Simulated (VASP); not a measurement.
# Li27HN in VASP: further runs

The runs below take Li27HN through single point, with PBE.

All numbers are computed with VASP 6.6.1; they aren't measurements. Logs are shortened: lines on timing, memory, paths and dates and some standing lists are left out, and cuts for length are marked.

### Step 1. The cell of the first run

The cell holds a slab with vacuum, 29 atoms: a = 10.470 Å, b = 10.470 Å, c = 16.490 Å, α = 90.00°, β = 90.00°, γ = 90.00°.

### Step 2. Single point, PBE

Input file INCAR:

```
SYSTEM = Li27HN
PREC     = Accurate       ! precision mode
ENCUT    = 520            ! plane-wave cutoff, eV
EDIFF    = 1E-6           ! SCF threshold, eV
ISMEAR   = 0              ! smearing method
SIGMA    = 0.15           ! smearing width, eV
LREAL    = Auto         
LASPH    = .True.         ! aspherical terms in the spheres
NELM     = 60             ! most SCF steps
ALGO     = Normal         ! electronic algorithm
ISIF     = 2              ! what is computed and relaxed
LWAVE    = .False.        ! write WAVECAR
LCHARG   = .True.         ! write CHGCAR
GGA      = PE             ! functional
LELF     = .True.         ! ELF
LVHAR    = .True.       
NBANDS   = 64             ! bands
```

Input file KPOINTS:

```
regular mesh
0
Gamma
  2 2 1
  0 0 0
```

Input file POSCAR:

```
Li27HN
1.0
   10.4700000000      0.0000000000      0.0000000000
    0.0000000000     10.4700000000      0.0000000000
    0.0000000000      0.0000000000     16.4900000000
Li N H
27 1 1
Direct
    0.0000000000      0.0000000000      0.0606428138
    0.3333333333      0.0000000000      0.0606428138
    0.6666666667      0.0000000000      0.0606428138
    0.0000000000      0.3333333333      0.0606428138
    0.3333333333      0.3333333333      0.0606428138
    0.6666666667      0.3333333333      0.0606428138
    0.0000000000      0.6666666667      0.0606428138
    0.3333333333      0.6666666667      0.0606428138
    0.6666666667      0.6666666667      0.0606428138
    0.1613618911      0.1692161414      0.1660204366
    0.5102011461      0.1653926457      0.1636855064
    0.8314351480      0.1574910220      0.1610711340
    0.1505000955      0.5001742120      0.1795743481
    0.5027474690      0.5020329513      0.1632930261
    0.8494441261      0.4984188157      0.1689355973
    0.1670999045      0.8369200573      0.1657261371
    0.5159618911      0.8296133715      0.1667827168
    0.8304849093      0.8467459408      0.1608895088
   -0.0027808978      0.0048218720      0.2683978775
    0.3383098376      0.0020021968      0.2641285628
    0.6721128940      0.0030821394      0.2721641601
   -0.0293291309      0.3447181471      0.2698132808
    0.3479183381      0.3297108883      0.2629954518
    0.6937099331      0.3514328558      0.2678798059
   -0.0177609360      0.6695531041      0.2637816859
    0.3503272206      0.6693413563      0.2663984839
    0.7219915950      0.6322097421      0.2734402668
    0.8803417383      0.5108662846      0.2781055791
    0.9126436485      0.5102305635      0.3375318375
```

Potentials or basis: VASP PAW PBE potentials, release 64 (Li_sv, N, H).

The run is started by

```
> cat potpaw_PBE.64/Li_sv/POTCAR potpaw_PBE.64/N/POTCAR potpaw_PBE.64/H/POTCAR > POTCAR
> mpirun -np 1 vasp_std > vasp.out
```

OUTCAR:

```text
SYSTEM = Li27HN
   PREC = Accurate
   ENCUT = 520
   EDIFF = 1E-6
   ISMEAR = 0
   LREAL = Auto
   LASPH = .True.
   NELM = 60
   ISIF = 2
   GGA = PE

 ion  position               nearest neighbor table
   1  0.000  0.000  0.061-
   2  0.333  0.000  0.061-
   3  0.667  0.000  0.061-
   4  0.000  0.333  0.061-
   5  0.333  0.333  0.061-
   6  0.667  0.333  0.061-
   7  0.000  0.667  0.061-
   8  0.333  0.667  0.061-
   9  0.667  0.667  0.061-
  10  0.161  0.169  0.166-
  11  0.510  0.165  0.164-
  12  0.831  0.157  0.161-
  13  0.151  0.500  0.180-
  14  0.503  0.502  0.163-
  15  0.849  0.498  0.169-  28 1.83  27 2.59
  16  0.167  0.837  0.166-
  17  0.516  0.830  0.167-
  18  0.830  0.847  0.161-
  19  0.997  0.005  0.268-
  20  0.338  0.002  0.264-
  21  0.672  0.003  0.272-
  22  0.971  0.345  0.270-  28 1.98
  23  0.348  0.330  0.263-
  24  0.694  0.351  0.268-
  25  0.982  0.670  0.264-  28 1.99
  26  0.350  0.669  0.266-
  27  0.722  0.632  0.273-  28 2.09  15 2.59
  28  0.880  0.511  0.278-  29 1.04  15 1.83  22 1.98  25 1.99  27 2.09
  29  0.913  0.510  0.338-  28 1.04

  LATTYP: Found a simple tetragonal cell.
 ALAT       =    10.4700000000
 C/A-ratio  =     1.5749761223

  Lattice vectors:

 A1 = (  10.4700000000,   0.0000000000,   0.0000000000)
 A2 = (   0.0000000000,  10.4700000000,   0.0000000000)
 A3 = (   0.0000000000,   0.0000000000,  16.4900000000)

Analysis of symmetry for initial positions (statically):
=====================================================================
 Subroutine PRICEL returns:
 Original cell was already a primitive cell.

 Routine SETGRP: Setting up the symmetry group for a
 simple tetragonal supercell.

 Subroutine GETGRP returns: Found  1 space group operations
 (whereof  1 operations were pure point group operations)
 out of a pool of 16 trial point group operations.

The static configuration has the point symmetry C_1 .

Analysis of symmetry for dynamics (positions and initial velocities):
=====================================================================
[... 140 lines left out ...]
   LASPH  =      T    aspherical Exc in radial PAW
   ENCUT  =  520.0 eV  38.22 Ry    6.18 a.u.  19.47 19.47 30.66*2*pi/ulx,y,z
   NELM   =     60;   NELMIN=  2; NELMDL= -5     # of ELM steps
   EDIFF  = 0.1E-05   stopping-criterion for ELM
   LREAL  =      T    real-space projection
   EDIFFG = 0.1E-04   stopping-criterion for IOM
   NSW    =      0    number of steps for IOM
   IBRION =     -1    ionic relax: 0-MD 1-quasi-New 2-CG
   NFREE  =      0    steps in history (QN), initial steepest desc. (CG)
   ISIF   =      2    stress and relaxation
   ISYM   =      2    0-nonsym 1-usesym 2-fastsym
   POTIM  = 0.5000    time-step for ionic-motion
   TEBEG  =    0.0;   TEEND  =   0.0 temperature during run
   PSTRESS=    0.0 pullay stress
   NELECT =      87.0000    total number of electrons
   NUPDOWN=      -1.0000    fix difference up-down
   EMIN   =  10.00;   EMAX   =-10.00  energy-range for DOS
   EFERMI =   0.00;   METHOD = LEGACY
   ISMEAR =     0;   SIGMA  =   0.15  broadening in eV -4-tet -1-fermi 0-gaus
   EFERMI_NEDOS =   21; number of points for ismear=-14 and -15
   IALGO  =     38    algorithm
   IMIX   =      4    mixing-type and parameters
     AMIX     =   0.40;   BMIX     =  1.00
     AMIX_MAG =   1.60;   BMIX_MAG =  1.00
  volume/ion in A,a.u.               =      62.33       420.64
  Fermi-wavevector in a.u.,A,eV,Ry     =   0.595493  1.125318  4.824786  0.354612
  Thomas-Fermi vector in A             =   1.645478
   LORBIT       =      0    0 simple, 1 ext, 2 COOP (PROOUT), +10 PAW based schemes
   GGA     = PE    functional components
   LHFCALC =     F    Hartree Fock is set to
   AEXX    =    0.0000 exact exchange contribution
   IVDW    =     0    specifies the selected vdW correction
   LEPSILON=     F    determine dielectric tensor
   LRPA    =     F    only Hartree local field effects (RPA)
 non-spin polarized calculation
 Gauss-broadening in eV      SIGMA  =   0.15
  energy-cutoff  :      520.00
  volume of cell :     1807.65
 maximum number of plane-waves:     48725
 NGX is ok and might be reduce to    80

 number of electron      87.0000011 magnetization

 Free energy of the ion-electron system (eV)
  ---------------------------------------------------
  ext. energy  EPLUGINS =         0.00000000
  ---------------------------------------------------
  free energy    TOTEN  =       -58.70039525 eV

  energy without entropy =      -58.52712630  energy(sigma->0) =      -58.61376078

 E-fermi :  -1.6579     XC(G=0):  -3.2358

 val. band max:       -1.6819590413   @ k =   0.0000   0.5000   0.0000
 cond. band min:      -1.6463322722   @ k =   0.0000   0.5000   0.0000
 fundamental gap:      0.0356267690
 Fermi energy:        -1.6578525825

 k-point     1 :       0.0000    0.0000    0.0000
  band No.  band energies     occupation
      1     -49.0414      2.00000
      2     -49.0299      2.00000
      3     -49.0107      2.00000
      4     -49.0095      2.00000
      5     -48.9941      2.00000
      6     -48.9934      2.00000
[... 221 lines left out ...]
     54      -0.5910      0.00000
     55      -0.5700      0.00000
 [bands above 55 left out]

------------------------ aborting loop because EDIFF is reached ----------------------------------------

  FORCE on cell =-STRESS in cart. coord.  units (eV):
  Direction    XX          YY          ZZ          XY          YZ          ZX
  --------------------------------------------------------------------------------------
  -------------------------------------------------------------------------------------
  Total       -8.0633205     -7.6272467     -0.0226721     -0.1276535     -0.1012925     -0.8673614
  in kB       -7.1467812     -6.7602749     -0.0200950     -0.1131434     -0.0897789     -0.7687704
  external PRESSURE =      -4.6423837 kB  Pullay stress =       0.0000000 kB

 VOLUME and BASIS-vectors are now :
 -----------------------------------------------------------------------------
  energy-cutoff  :      520.00
  volume of cell :     1807.65
      direct lattice vectors                 reciprocal lattice vectors
    10.470000000  0.000000000  0.000000000     0.095510984  0.000000000  0.000000000
     0.000000000 10.470000000  0.000000000     0.000000000  0.095510984  0.000000000
     0.000000000  0.000000000 16.490000000     0.000000000  0.000000000  0.060642814

 POSITION                                       TOTAL-FORCE (eV/Angst)
 -----------------------------------------------------------------------------------
      0.00000      0.00000      1.00000         0.068513     -0.004646     -0.053611
      3.49000      0.00000      1.00000         0.038825      0.008078      0.089117
      6.98000      0.00000      1.00000        -0.059341      0.001496     -0.139842
      0.00000      3.49000      1.00000         0.017979     -0.071734     -0.058079
      3.49000      3.49000      1.00000        -0.035327      0.011291      0.095322
      6.98000      3.49000      1.00000         0.011757      0.011256      0.022717
[... 21 lines left out ...]
      9.21718      5.34877      4.58596        -0.383636     -0.040223      0.111972
      9.55538      5.34211      5.56590        -0.249602     -0.021390      0.068669
 -----------------------------------------------------------------------------------
    total drift:                                0.008601      0.005297     -0.013453

  FREE ENERGIE OF THE ION-ELECTRON SYSTEM (eV)
  ---------------------------------------------------
  free  energy   TOTEN  =       -58.7003952498 eV

  energy  without entropy=      -58.5271263022  energy(sigma->0) =      -58.61376078
```

OSZICAR:

```text
N       E                     dE             d eps       ncg     rms          rms(c)
DAV:   1     0.466130534813E+03    0.46613E+03   -0.41092E+04   592   0.109E+03
DAV:   2     0.843634838855E+02   -0.38177E+03   -0.36161E+03   608   0.291E+02
DAV:   3    -0.228188346169E+02   -0.10718E+03   -0.10556E+03   936   0.903E+01
[... 15 lines left out ...]
DAV:  19    -0.587003141212E+02   -0.23649E-03   -0.14188E-05   568   0.920E-03    0.262E-03
DAV:  20    -0.587003817087E+02   -0.67587E-04   -0.30620E-06   496   0.446E-03    0.152E-03
DAV:  21    -0.587003920501E+02   -0.10341E-04   -0.55541E-07   480   0.240E-03    0.435E-04
DAV:  22    -0.587003950014E+02   -0.29513E-05   -0.44666E-07   480   0.167E-03    0.294E-04
DAV:  23    -0.587003952498E+02   -0.24839E-06   -0.94446E-08   440   0.108E-03
   1 F= -.58700395E+02 E0= -.58613761E+02  d E =-.173269E+00
```

Wall time 21 min (1 thread of Intel Xeon Platinum 8259CL at 2.50GHz (Skylake/Cascade Lake), shared host); peak memory 1.6 GiB.

Results:

- Free energy: -58.7004 eV
- Largest force: 0.402 eV/Å
- Band gap on the k mesh: zero (an odd number of electrons rules out a gap without spin polarisation)

Forces in eV/Å, atoms in the order of the input:
```
Li   0.069 -0.005 -0.054
Li   0.039  0.008  0.089
Li  -0.059  0.001 -0.140
Li   0.018 -0.072 -0.058
Li  -0.035  0.011  0.095
Li   0.012  0.011  0.023
Li   0.024  0.087 -0.057
Li  -0.041 -0.004  0.106
Li   0.039 -0.019  0.007
Li  -0.005  0.026  0.010
Li   0.032  0.042  0.026
Li   0.013  0.007 -0.001
Li   0.185 -0.009 -0.186
Li  -0.012 -0.002  0.006
Li  -0.009  0.006 -0.103
Li  -0.024 -0.038  0.012
Li   0.008 -0.011  0.009
Li   0.013 -0.018  0.009
Li   0.013 -0.009 -0.001
Li  -0.007 -0.005 -0.024
Li  -0.002  0.013 -0.003
Li   0.044  0.066 -0.028
Li   0.001  0.006  0.021
Li   0.214  0.171  0.029
Li   0.014 -0.107 -0.005
Li  -0.029 -0.005  0.003
Li   0.119 -0.091  0.036
N   -0.384 -0.040  0.112
H   -0.250 -0.021  0.069
```

Levels at points of the mesh, in eV from the Fermi level:
```csv
k point,band 39,band 40,band 41,band 42,band 43,band 44,band 45,band 46,band 47,band 48
"(0.00, 0.00, 0.00)",-0.77,-0.73,-0.67,-0.32,-0.22,-0.17,0.14,0.39,0.84,0.86
"(0.50, 0.00, 0.00)",-0.91,-0.58,-0.42,0.02,0.03,0.06,0.21,0.31,0.39,0.58
"(0.00, 0.50, 0.00)",-0.87,-0.58,-0.41,-0.02,0.01,0.11,0.24,0.28,0.39,0.50
"(0.50, 0.50, 0.00)",-0.56,-0.45,-0.37,-0.34,-0.32,-0.24,-0.14,-0.05,0.15,0.78
```

Caveat: the cutoff is under 1.25 times the usual one of these potentials, so pressure, stress and relaxed cells hold a basis-set (Pulay) error; there is no dipole correction, which matters where the two faces differ.

### Step 3. Single point, PBE

Input file INCAR:

```
ALGO = Normal
EDIFF = 1E-7
ENCUT = 520
GGA = PE
ISIF = 2
ISMEAR = 0
LASPH = True
LCHARG = True
LELF = True
LREAL = Auto
LVHAR = True
LWAVE = False
NBANDS = 64
NELM = 60
PREC = Accurate
SIGMA = 0.15
```

Input file KPOINTS:

```
k-points
0
Gamma
  2 2 1
```

Input file POSCAR:

```
Li27HN
1.0
   10.4700000000      0.0000000000      0.0000000000
    0.0000000000     10.4700000000      0.0000000000
    0.0000000000      0.0000000000     16.4900000000
Li N H
27 1 1
Direct
    0.0000000000      0.0000000000      0.0606428138
    0.3333333333      0.0000000000      0.0606428138
    0.6666666667      0.0000000000      0.0606428138
    0.0000000000      0.3333333333      0.0606428138
    0.3333333333      0.3333333333      0.0606428138
    0.6666666667      0.3333333333      0.0606428138
    0.0000000000      0.6666666667      0.0606428138
    0.3333333333      0.6666666667      0.0606428138
    0.6666666667      0.6666666667      0.0606428138
    0.1624689589      0.1639489016      0.1654101880
    0.5042249284      0.1579139446      0.1609456640
    0.8287493792      0.1569964661      0.1608588235
    0.1150157593      0.5021173830      0.2016862341
    0.5050319007      0.5021865330      0.1630132808
    0.8483483286      0.4968338109      0.1765579745
    0.1709680993      0.8436214900      0.1648672529
    0.5143166189      0.8320898758      0.1658692541
    0.8282464183      0.8498157593      0.1598352335
   -0.0055161414      0.0060876791      0.2689457853
    0.3398410697      0.0026860554      0.2673258338
    0.6722943649     -0.0000068768      0.2728953305
   -0.0358557784      0.3289548233      0.2732884779
    0.3481239733      0.3283324737      0.2610605822
    0.6563092646      0.3216281757      0.2645994542
   -0.0166777459      0.6932496657      0.2648224985
    0.3559649475      0.6704080229      0.2661041844
    0.6975515759      0.6503573066      0.2692156458
    0.9511882521      0.5134182426      0.2685036386
    0.9577340974      0.5159636103      0.3311687083
```

Potentials or basis: VASP PAW PBE potentials, release 64 (Li_sv, N, H).

The run is started by

```
> cat potpaw_PBE.64/Li_sv/POTCAR potpaw_PBE.64/N/POTCAR potpaw_PBE.64/H/POTCAR > POTCAR
> mpirun -np 1 vasp_std > vasp.out
```

Wall time 26 min (1 thread of Intel Xeon Platinum 8259CL at 2.50GHz (Skylake/Cascade Lake), shared host); peak memory 1.6 GiB.

The run converged. Its results:

| Quantity | Value |
| --- | --- |
| Free energy | -58.3397 eV |
| Largest force | 0.204 eV/Å |
| Band gap on the k mesh | zero (an odd number of electrons rules out a gap without spin polarisation) |

Forces in eV/Å, atoms in the order of the input:
```
Li   0.040 -0.007 -0.064
Li   0.045 -0.005 -0.016
Li  -0.070  0.007 -0.191
Li   0.002 -0.093 -0.058
Li  -0.044  0.034  0.134
Li   0.023  0.019  0.049
Li   0.009  0.103 -0.054
Li  -0.052 -0.024  0.146
Li   0.052 -0.028  0.017
Li   0.000 -0.003  0.006
Li   0.001  0.000  0.001
Li   0.000 -0.001  0.000
Li  -0.008  0.002 -0.003
Li  -0.001 -0.004 -0.002
Li  -0.018 -0.004 -0.031
Li  -0.001 -0.003  0.003
Li  -0.008  0.007  0.000
Li   0.002 -0.007  0.003
Li   0.001  0.000  0.003
Li   0.001 -0.001  0.005
Li  -0.007  0.001  0.001
Li   0.011 -0.036  0.006
Li   0.000 -0.002  0.001
Li   0.000  0.008  0.004
Li   0.013  0.045  0.007
Li  -0.006  0.003  0.000
Li   0.015 -0.004  0.008
N    0.008 -0.003  0.024
H   -0.009 -0.004 -0.001
```

Levels at points of the mesh, in eV from the Fermi level:
```csv
k point,band 40,band 41,band 42,band 43,band 44,band 45,band 46,band 47
"(0.00, 0.00, 0.00)",-0.73,-0.63,-0.34,-0.27,-0.10,0.14,0.37,0.78
"(0.50, 0.00, 0.00)",-0.57,-0.38,-0.05,0.02,0.06,0.20,0.29,0.42
"(0.00, 0.50, 0.00)",-0.51,-0.41,-0.07,-0.02,0.14,0.32,0.35,0.42
"(0.50, 0.50, 0.00)",-0.48,-0.43,-0.32,-0.25,-0.21,-0.10,0.02,0.23
```

Caveat: the cutoff is under 1.25 times the usual one of these potentials, so pressure, stress and relaxed cells hold a basis-set (Pulay) error; there is no dipole correction, which matters where the two faces differ.

The gap in the log of VASP goes by the Fermi energy; the results here count the filled bands.